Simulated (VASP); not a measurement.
The system is B3P2.

```
B P
1.0
     3.39427    0.00000    0.00000
    -1.69713    2.93952    0.00000
     0.00000    0.00000    5.28093
B P
3 2
Direct
  0.00000 0.00000 0.00000
  0.33333 0.66667 0.64500
  0.66667 0.33333 0.35500
  0.33333 0.66667 0.24500
  0.66667 0.33333 0.75500
```

```yaml
Program: VASP 6.6.1
Task: relaxation of cell and atoms
Functional: PBE
Potentials_or_basis: VASP PAW PBE potentials, release 64 (B_h, P)
Cutoff: 1230 eV
k_mesh: 6 × 6 × 4
Occupations: gaussian, width 0.1 eV
Spin: no spin polarisation
```

At the start: pressure -2.1 GPa; volume 10.54 Å³/atom.

Problem. How do energy, volume and symmetry change on relaxing?

Solution. Over 42 steps the energy falls by 554.1 meV/atom and the volume is 10.47 Å³/atom (-0.6 %); space group P-3m1 (No. 164, to 0.1 Å) before and after.

Step by step:
```tsv
step	energy change (eV)	largest force (eV/Å)	pressure (GPa)	volume (Å³)
1	0.0000	0.5412	-2.10	52.69
3	-0.1766	1.2379	18.20	47.60
5	-0.5608	0.5717	-2.08	52.71
7	-0.5769	0.4092	0.66	51.79
9	-0.6118	0.1815	-1.84	52.47
11	-0.6237	0.3111	0.86	51.39
13	-0.6763	0.3455	-0.37	50.49
15	-1.0602	1.4063	3.27	46.29
17	-1.0763	1.7743	11.59	45.34
19	-1.1264	1.6191	5.35	46.12
21	-1.1335	1.6433	6.08	46.03
23	-1.1505	1.7590	9.93	45.66
25	-1.2174	1.7830	10.47	45.73
27	-1.5397	1.7834	13.06	46.09
29	-2.3603	1.7198	20.18	47.54
31	-2.6007	0.7634	11.21	49.07
33	-2.7249	0.3375	1.40	52.15
35	-2.7341	0.0802	0.23	52.33
37	-2.7557	0.1746	-0.94	52.65
39	-2.7662	0.0614	-1.82	52.96
41	-2.7693	0.0517	-0.63	52.53
42	-2.7707	0.0314	-0.27	52.36
```

Final structure:
```
CELL_PARAMETERS angstrom
3.07224 0.00000 0.00000
-1.53612 2.66064 0.00000
0.00000 0.00000 6.40609
ATOMIC_POSITIONS crystal
B 0.00000 0.00000 0.00000
B 0.33333 0.66667 0.47513
B 0.66667 0.33333 0.52487
P 0.33333 0.66667 0.18062
P 0.66667 0.33333 0.81938
```

Caveat: a cell axis changed by over 15 % at a fixed basis, so the end point is rough; an odd number of electrons without spin polarisation forces a metal; a magnetic or distorted state may lie lower.

Cost: the PBE cell relaxation behind this (5 atoms in its input) took 32 min (wall time) on one MPI rank of Intel Xeon Platinum 8259CL (Skylake/Cascade Lake). Launch command: `mpirun -np 1 vasp_std > vasp.out`. The host was shared, so the time is rough.
